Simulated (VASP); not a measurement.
# SiHC (P1) in VASP: further runs, part 2 of 2

VASP 6.6.1. The steps go on from the part before.

## (3) Single point, PBE

This run uses another cell than the first one, of 11.87 Å³/atom.

INCAR reads:

```
SYSTEM = SiHC
PREC = Accurate ; ENCUT = 600
EDIFF = 1E-6 ; ISMEAR = 0
SIGMA = 0.1 ; LREAL = .False.
LASPH = .True. ; NELM = 120
ALGO = Normal ; ISIF = 2
LWAVE = .False. ; LCHARG = .True.
GGA = PE ; LELF = .True.
LVHAR = .True. ; NBANDS = 30
GGA_COMPAT = .False.
```

KPOINTS reads:

```
regular mesh
0
Gamma
  6 4 2
  0 0 0
```

POSCAR reads:

```
SiHC
1.0
    3.1266167327      0.0003153322      0.0123198715
   -0.0008704830      5.3188206643      0.0160284008
   -0.0369085256     -0.0202971484      8.5670511152
Si H C
4 4 4
Direct
    0.9581538418      0.0241018282      0.0422105477
    0.4582478802      0.5248577535      0.1130555223
    0.4584010279      0.5248043526      0.3958369232
    0.9585415705      0.0210231581      0.5429642467
    0.9586582193      0.0364454732      0.7184124017
    0.9580555894      0.6263948466      0.9006217532
    0.9583231658      0.2334927562      0.3225621990
    0.4583778016      0.9518549037      0.3499620195
    0.4581673211      0.1835547434      0.0620800148
    0.9581835765      0.6757245795      0.0262273351
    0.9584231085      0.3348213263      0.4371278091
    0.4584668975      0.8629242786      0.4674991876
```

Potentials or basis: VASP PAW PBE potentials, release 64 (Si, H, C).

Launch:

```sh
cat potpaw_PBE.64/Si/POTCAR potpaw_PBE.64/H/POTCAR potpaw_PBE.64/C/POTCAR > POTCAR
mpirun -np 1 vasp_std > vasp.out
```

OUTCAR:

```text
SYSTEM = SiHC
   PREC = Accurate
   ENCUT = 600
   EDIFF = 1E-6
   ISMEAR = 0
   LREAL = .False.
   LASPH = .True.
   NELM = 120
   ISIF = 2
   GGA = PE

 ion  position               nearest neighbor table
   1  0.958  0.024  0.042-   9 1.79   9 1.79  10 1.86   2 3.14   2 3.14   2 3.15   2 3.15
   2  0.458  0.525  0.113-   9 1.87  10 1.91  10 1.91   3 2.42   1 3.14   1 3.14   1 3.15   1 3.15

   3  0.458  0.525  0.396-  11 1.89  11 1.89  12 1.90   2 2.42
   4  0.959  0.021  0.543-   5 1.51  12 1.89  12 1.89  11 1.90
   5  0.959  0.036  0.718-   4 1.51
   6  0.958  0.626  0.901-  10 1.11
[... 1026 lines left out ...]

 VOLUME and BASIS-vectors are now :
 -----------------------------------------------------------------------------
  energy-cutoff  :      600.00
  volume of cell :      142.47
      direct lattice vectors                 reciprocal lattice vectors
     3.126616733  0.000315332  0.012319871     0.319829098  0.000048191  0.001378000
    -0.000870483  5.318820664  0.016028401    -0.000020716  0.188010258  0.000445347
    -0.036908526 -0.020297148  8.567051115    -0.000459892 -0.000351824  0.116723464

 POSITION                                       TOTAL-FORCE (eV/Angst)
 -----------------------------------------------------------------------------------
      2.99420      0.12764      0.37381        -0.001072      0.002426      0.010255
      1.42814      2.78947      0.98261        -0.000124      0.002355      0.000403
      1.41818      2.78345      3.40521         0.000199     -0.005671      0.000149
      2.97693      0.10110      4.66375         0.000232     -0.000825      0.004967
      2.97081      0.17957      6.16707         0.000429     -0.001692     -0.013585
      2.96169      3.31370      7.73752        -0.000206     -0.001697     -0.009618
      2.98420      1.23566      2.77896        -0.000215     -0.011157     -0.017017
      1.41943      5.05579      3.01905        -0.000279      0.010670     -0.016203
      1.43006      0.97518      0.54043         0.002018     -0.003043     -0.013372
      2.99432      3.59383      0.24733        -0.001229      0.000684      0.013214
      2.98020      1.77228      3.76207         0.000894      0.019418      0.017751
      1.41544      4.58040      4.02457        -0.000648     -0.011469      0.023057
 -----------------------------------------------------------------------------------
    total drift:                                0.000256      0.000045     -0.000264

  FREE ENERGIE OF THE ION-ELECTRON SYSTEM (eV)
  ---------------------------------------------------
  free  energy   TOTEN  =       -71.6461779372 eV

  energy  without entropy=      -71.6461779372  energy(sigma->0) =      -71.64617794
```

OSZICAR:

```text
N       E                     dE             d eps       ncg     rms          rms(c)
DAV:   1     0.113675219928E+03    0.11368E+03   -0.16465E+04  1680   0.114E+03
DAV:   2    -0.668696916209E+02   -0.18054E+03   -0.17079E+03  2116   0.200E+02
DAV:   3    -0.808605168424E+02   -0.13991E+02   -0.13883E+02  2170   0.538E+01
DAV:   4    -0.811961245783E+02   -0.33561E+00   -0.33499E+00  2248   0.946E+00
DAV:   5    -0.812051954463E+02   -0.90709E-02   -0.90691E-02  2176   0.152E+00    0.181E+01
DAV:   6    -0.721267734904E+02    0.90784E+01   -0.25643E+01  1930   0.205E+01    0.829E+00
DAV:   7    -0.717861100433E+02    0.34066E+00   -0.29842E+00  2218   0.763E+00    0.397E+00
DAV:   8    -0.716518274667E+02    0.13428E+00   -0.21612E-01  2194   0.226E+00    0.128E+00
DAV:   9    -0.716402683274E+02    0.11559E-01   -0.47518E-02  2200   0.109E+00    0.287E-01
DAV:  10    -0.716440899113E+02   -0.38216E-02   -0.72610E-03  1980   0.423E-01    0.155E-01
DAV:  11    -0.716460004903E+02   -0.19106E-02   -0.26338E-03  1944   0.268E-01    0.464E-02
DAV:  12    -0.716461169110E+02   -0.11642E-03   -0.27154E-04  2202   0.924E-02    0.287E-02
DAV:  13    -0.716461668214E+02   -0.49910E-04   -0.60171E-05  1944   0.453E-02    0.124E-02
DAV:  14    -0.716461760964E+02   -0.92749E-05   -0.90563E-06  2020   0.190E-02    0.480E-03
DAV:  15    -0.716461776680E+02   -0.15716E-05   -0.16912E-06  1670   0.772E-03    0.162E-03
DAV:  16    -0.716461779372E+02   -0.26919E-06   -0.34667E-07  1628   0.393E-03
   1 F= -.71646178E+02 E0= -.71646178E+02  d E =-.155846E-10
```

Wall time 5.5 min (1 thread of AMD EPYC 7R13, shared host); peak memory 0.3 GiB.

What came out:

```yaml
Free_energy: -71.6462 eV
Pressure: 0.0 GPa
Largest_force: 0.026 eV/Å
Band_gap_on_the_k_mesh: 1.34 eV (least direct gap 1.58 eV)
```

Forces on the atoms (eV/Å):
```
Si  -0.001  0.002  0.010
Si   0.000  0.002  0.000
Si   0.000 -0.006  0.000
Si   0.000 -0.001  0.005
H    0.000 -0.002 -0.014
H    0.000 -0.002 -0.010
H    0.000 -0.011 -0.017
H    0.000  0.011 -0.016
C    0.002 -0.003 -0.013
C   -0.001  0.001  0.013
C    0.001  0.019  0.018
C   -0.001 -0.011  0.023
```

A k mesh can miss the band edges.
